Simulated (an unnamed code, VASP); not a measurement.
Sb5S2: VASP beside the unnamed code

Contents of INCAR:

```
PREC = Accurate ; ENCUT = 600
EDIFF = 1E-6 ; ISMEAR = 0
SIGMA = 0.2 ; LREAL = F
LASPH = T ; NELM = 80
ALGO = Normal ; ISIF = 3
LWAVE = F ; LCHARG = F
GGA = PE ; IBRION = 2
NSW = 36 ; EDIFFG = -0.08
```

KPOINTS

```
Automatic mesh
0
Gamma
  3 3 3
```

The input POSCAR:

```
Sb5S2
1.0
    3.1482843400      1.8176628100      6.7900656400
   -3.1482843400      1.8176628100      6.7900656400
    0.0000000000     -3.6353256200      6.7900656400
Sb S
5 2
Direct
    0.5000000000      0.5000000000      0.0000000000
    0.0000000000      0.5000000000      0.5000000000
    0.5000000000      0.0000000000      0.5000000000
    0.0000000000      0.0000000000      0.0000000000
    0.5000000000      0.5000000000      0.5000000000
    0.8314932500      0.8314932500      0.8314932500
    0.1685067500      0.1685067500      0.1685067500
```

Input for the unnamed code:

```yaml
crystal:
  lattice:
    - [3.14828434, 1.81766281, 6.79006564]
    - [-3.14828434, 1.81766281, 6.79006564]
    - [0.0, -3.63532562, 6.79006564]
  atoms:
    - { symbol: Sb, position: [0.5, 0.5, 0.0] }
    - { symbol: Sb, position: [0.0, 0.5, 0.5] }
    - { symbol: Sb, position: [0.5, 0.0, 0.5] }
    - { symbol: Sb, position: [0.0, 0.0, 0.0] }
    - { symbol: Sb, position: [0.5, 0.5, 0.5] }
    - { symbol: S, position: [0.83149325, 0.83149325, 0.83149325] }
    - { symbol: S, position: [0.16850675, 0.16850675, 0.16850675] }
basis:
  ecutwfc: 420
kpoints:
  mp_grid: { grid: [3, 3, 3] }
hamiltonian:
  xc: pbe
scf:
  occupations: { method: gaussian, width: 0.2 }
  lower_state_search: "off"
output:
  forces: true
  stress: true
  eigenvalues: true
relax:
  adjacent_minimum: "off"
  f_tol: 0.08
  max_steps: 16
  cell: { stress_tol: 0.8 }
```

Alike in both runs: task relaxation of cell and atoms; functional PBE; k mesh 3 × 3 × 3; occupations gaussian, width 0.2 eV; no spin polarisation.

|  | VASP | unnamed code |
| --- | --- | --- |
| version | VASP 6.6.1 | unnamed code |
| potentials or method | VASP PAW PBE potentials, release 64 (Sb, S), cutoff 600 eV | scalar-relativistic, plane waves, PAW |
| valence electrons in the cell | 37 | 87 |

|  | VASP | unnamed code | unnamed code less VASP |
| --- | --- | --- | --- |
| gap on the k mesh at the Fermi level, each at its own relaxed structure (eV) | none | none | - |
| relaxed volume (Å³/atom) | 28.14 | 28.06 | -0.084 |
| relaxed cell length with the largest relative difference (Å) | 6.154 | 6.149 | -0.0047 |

A gap of «none» marks a metal or a gap that the smearing closes. VASP's potentials hold 37 valence electrons a cell and the unnamed code's 87, so a difference there can come from the potentials and not from the codes.

The k mesh is coarse, so the values compare programs but aren't converged. Spin-orbit coupling is off throughout. Noted on VASP's run: the volume moved by over 15 %.

Run times:

|  | VASP | unnamed code |
| --- | --- | --- |
| wall time | not given | 64 s |
| run on | 1 core | 1 thread |
| processor | AMD EPYC 9R45 (Zen 5) | Arm Neoverse V1 |
| launch command | `mpirun -np 1 vasp_std > vasp.out` | `dft run input.yaml --threads 1 --pin off --max-ram 2560MiB --backend cpu --events-out ev --progress --plain --runs-dir out` |

Each time is that of a single run on a host shared with other jobs, which can slow it. The unnamed code's time covers its whole relaxation, of 12 steps. The unnamed code was a development build.
